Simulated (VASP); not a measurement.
# GaN (v_r2.b) in VASP: single point with PBEsol+D4

Aim: the single point of GaN (v_r2.b) with PBEsol+D4.

Everything below comes from runs of VASP 6.6.1. Logs are shortened: lines on timing, memory, paths and dates and some standing lists are left out, and cuts for length are marked.

**1. The cell of the first run**

The cell holds a slab with vacuum, 2 atoms: a = 3.154 Å, b = 3.154 Å, c = 21.340 Å, α = 90.00°, β = 90.00°, γ = 120.00°.

**2. Single point, PBEsol+D4**

Contents of INCAR:

```
SYSTEM = GaN
PREC = Accurate ; ENCUT = 520
EDIFF = 1E-6 ; ISMEAR = 0
SIGMA = 0.04 ; LREAL = .False.
LASPH = .True. ; NELM = 120
ALGO = Normal ; ISIF = 2
LWAVE = .False. ; LCHARG = .False.
LDIPOL = .True. ; IDIPOL = 3
DIPOL = 0.5 0.5 0.655 ; GGA = PS
IVDW = 13 ; NBANDS = 16
GGA_COMPAT = .False. ; NELMDL = -8
```

Contents of KPOINTS:

```
regular mesh
0
Gamma
  12 12 1
  0 0 0
```

Contents of POSCAR:

```
GaN
1.0
    3.1541831187      0.0000000000      0.0000000000
   -1.5770915594      2.7316027090      0.0000000000
    0.0000000000      0.0000000000     21.3400000000
Ga N
1 1
Direct
    0.3333333333      0.6666666667      0.6546873761
    0.6666666667      0.3333333333      0.6556255577
```

Potentials or basis: VASP PAW PBE potentials, release 64 (Ga_d, N).

The run is started by

```bash
$ cat potpaw_PBE.64/Ga_d/POTCAR potpaw_PBE.64/N/POTCAR > POTCAR
$ mpirun -np 1 vasp_std > vasp.out
```

OUTCAR:

```text
SYSTEM = GaN
   PREC = Accurate
   ENCUT = 520
   EDIFF = 1E-6
   ISMEAR = 0
   LREAL = .False.
   LASPH = .True.
   NELM = 120
   ISIF = 2
   GGA = PS
   IVDW = 13
   NELMDL = -8

 ion  position               nearest neighbor table
   1  0.333  0.667  0.655-   2 1.82   2 1.82   2 1.82
   2  0.667  0.333  0.656-   1 1.82   1 1.82   1 1.82

  LATTYP: Found a hexagonal cell.
 ALAT       =     3.1541831187
 C/A-ratio  =     6.7656186077

  Lattice vectors:

 A1 = (   3.1541831187,   0.0000000000,   0.0000000000)
 A2 = (  -1.5770915594,   2.7316027090,   0.0000000000)
 A3 = (   0.0000000000,   0.0000000000,  21.3400000000)

Analysis of symmetry for initial positions (statically):
=====================================================================
 Subroutine PRICEL returns:
 Original cell was already a primitive cell.

 Routine SETGRP: Setting up the symmetry group for a
 hexagonal supercell.

 Subroutine GETGRP returns: Found  6 space group operations
 (whereof  6 operations were pure point group operations)
 out of a pool of 24 trial point group operations.

The static configuration has the point symmetry C_3v.

Analysis of symmetry for dynamics (positions and initial velocities):
=====================================================================
 Subroutine PRICEL returns:
 Original cell was already a primitive cell.

 Routine SETGRP: Setting up the symmetry group for a
 hexagonal supercell.

 Subroutine GETGRP returns: Found  6 space group operations
 (whereof  6 operations were pure point group operations)
 out of a pool of 24 trial point group operations.

The dynamic configuration has the point symmetry C_3v.

 Subroutine INISYM returns: Found  6 space group operations
 (whereof  6 operations are pure point group operations),
 and found     1 'primitive' translations

----------------------------------------------------------------------------------------

                                     Primitive cell

  volume of cell :     183.8649

  direct lattice vectors                    reciprocal lattice vectors
     3.154183119  0.000000000  0.000000000     0.317039297  0.183042724  0.000000000
    -1.577091559  2.731602709  0.000000000     0.000000000  0.366085447  0.000000000
     0.000000000  0.000000000 21.340000000     0.000000000  0.000000000  0.046860356

  length of vectors
     3.154183119  3.154183119 21.340000000     0.366085447  0.366085447  0.046860356

[... 80 lines left out ...]
   ISIF   =      2    stress and relaxation
   ISYM   =      2    0-nonsym 1-usesym 2-fastsym
   POTIM  = 0.5000    time-step for ionic-motion
   TEBEG  =    0.0;   TEEND  =   0.0 temperature during run
   PSTRESS=    0.0 pullay stress
   NELECT =      18.0000    total number of electrons
   NUPDOWN=      -1.0000    fix difference up-down
   EMIN   =  10.00;   EMAX   =-10.00  energy-range for DOS
   EFERMI =   0.00;   METHOD = LEGACY
   ISMEAR =     0;   SIGMA  =   0.04  broadening in eV -4-tet -1-fermi 0-gaus
   EFERMI_NEDOS =   21; number of points for ismear=-14 and -15
   IALGO  =     38    algorithm
   IMIX   =      4    mixing-type and parameters
     AMIX     =   0.40;   BMIX     =  1.00
     AMIX_MAG =   1.60;   BMIX_MAG =  1.00
  volume/ion in A,a.u.               =      91.93       620.39
  Fermi-wavevector in a.u.,A,eV,Ry     =   0.754512  1.425821  7.745635  0.569288
  Thomas-Fermi vector in A             =   1.852196
   LORBIT       =      0    0 simple, 1 ext, 2 COOP (PROOUT), +10 PAW based schemes
   GGA     = PS    functional components
   LHFCALC =     F    Hartree Fock is set to
   AEXX    =    0.0000 exact exchange contribution
   IVDW    =    13    specifies the selected vdW correction
   LEPSILON=     F    determine dielectric tensor
   LRPA    =     F    only Hartree local field effects (RPA)
 non-spin polarized calculation
 Gauss-broadening in eV      SIGMA  =   0.04
  energy-cutoff  :      520.00
  volume of cell :      183.86
 maximum number of plane-waves:      4994
 NGX is ok and might be reduce to    24
   NGX = 11   NGY = 11   NGZ = 79

 dipolmoment           0.000000      0.000000     -0.000001 electrons x Angstroem

 number of electron      18.0000011 magnetization

 dipolmoment           0.000000      0.000000      0.005767 electrons x Angstroem

 Free energy of the ion-electron system (eV)
  ---------------------------------------------------
  ext. energy  EPLUGINS =         0.00000000
  ---------------------------------------------------
  free energy    TOTEN  =       -12.24736948 eV

  energy without entropy =      -12.24736948  energy(sigma->0) =      -12.24736948

 E-fermi :  -3.9208     XC(G=0):  -2.1243

 val. band max:       -4.1262704889   @ k =   0.3333   0.3333   0.0000
 cond. band min:      -1.6494593453   @ k =   0.0000   0.0000   0.0000
 fundamental gap:      2.4768111436
 Fermi energy:        -3.9207634222

 k-point     1 :       0.0000    0.0000    0.0000
  band No.  band energies     occupation
      1     -19.6294      2.00000
      2     -17.5013      2.00000
      3     -17.5013      2.00000
      4     -17.1717      2.00000
      5     -17.1717      2.00000
      6     -16.5063      2.00000
[... 338 lines left out ...]
      3     -17.2964      2.00000
      4     -17.2346      2.00000
      5     -17.1450      2.00000
      6     -14.8777      2.00000
[... 8 lines left out ...]
     15       7.4101      0.00000
     16       7.7475      0.00000

------------------------ aborting loop because EDIFF is reached ----------------------------------------

 vacuum level on the upper side and lower side of the slab       (xc-potential included)         0.052        -0.067

  DFT-D4 for vdW energy calculation

  Edisp (eV):   -0.15443

  FORCE on cell =-STRESS in cart. coord.  units (eV):
  Direction    XX          YY          ZZ          XY          YZ          ZX
  --------------------------------------------------------------------------------------
  -------------------------------------------------------------------------------------
  Total       2.16079     2.16079     1.47863    -0.00000     0.00000     0.00000
  in kB      18.82887    18.82887    12.88461    -0.00000     0.00000     0.00000
  external pressure =       16.85 kB  Pullay stress =        0.00 kB

 VOLUME and BASIS-vectors are now :
 -----------------------------------------------------------------------------
  energy-cutoff  :      520.00
  volume of cell :      183.86
      direct lattice vectors                 reciprocal lattice vectors
     3.154183119  0.000000000  0.000000000     0.317039297  0.183042724  0.000000000
    -1.577091559  2.731602709  0.000000000     0.000000000  0.366085447  0.000000000
     0.000000000  0.000000000 21.340000000     0.000000000  0.000000000  0.046860356

 POSITION                                       TOTAL-FORCE (eV/Angst)
 -----------------------------------------------------------------------------------
     -0.00000      1.82107     13.97103         0.000000     -0.000000      0.073571
      1.57709      0.91053     13.99105        -0.000000      0.000000     -0.073571
 -----------------------------------------------------------------------------------
    total drift:                                0.000000      0.000001     -0.000697

  FREE ENERGIE OF THE ION-ELECTRON SYSTEM (eV)
  ---------------------------------------------------
  free  energy   TOTEN  =       -12.4017980540 eV

  energy  without entropy=      -12.4017980540  energy(sigma->0) =      -12.40179805

 vacuum level on the upper side and lower side of the slab         1.318         1.197
```

Wall time 56 s (1 thread of Intel Xeon 6975P-C (Granite Rapids), shared host); peak memory 0.3 GiB.

Results:

- Free energy: -12.4018 eV
- Largest force: 0.074 eV/Å
- Band gap on the k mesh: 2.48 eV, indirect (least direct gap 2.68 eV)
- Dispersion energy per atom: -0.077 eV

Forces in eV/Å, atoms in the order of the input:
```
Ga   0.000  0.000  0.074
N    0.000  0.000 -0.074
```

Levels at points of the mesh, in eV from the valence-band top:
| k point | band 5 | band 6 | band 7 | band 8 | band 9 | band 10 | band 11 | band 12 | band 13 | band 14 |
| --- | --- | --- | --- | --- | --- | --- | --- | --- | --- | --- |
| (0.00, 0.00, 0.00) | -13.05 | -12.38 | -2.78 | -0.20 | -0.20 | 2.48 | 4.95 | 5.23 | 5.74 | 5.98 |
| (0.50, 0.00, 0.00) | -13.01 | -11.17 | -6.28 | -2.14 | -0.37 | 4.82 | 5.55 | 8.51 | 9.53 | 9.84 |

Caveat: the PAW data sets were made with another functional, which shifts forces and pressure a little.
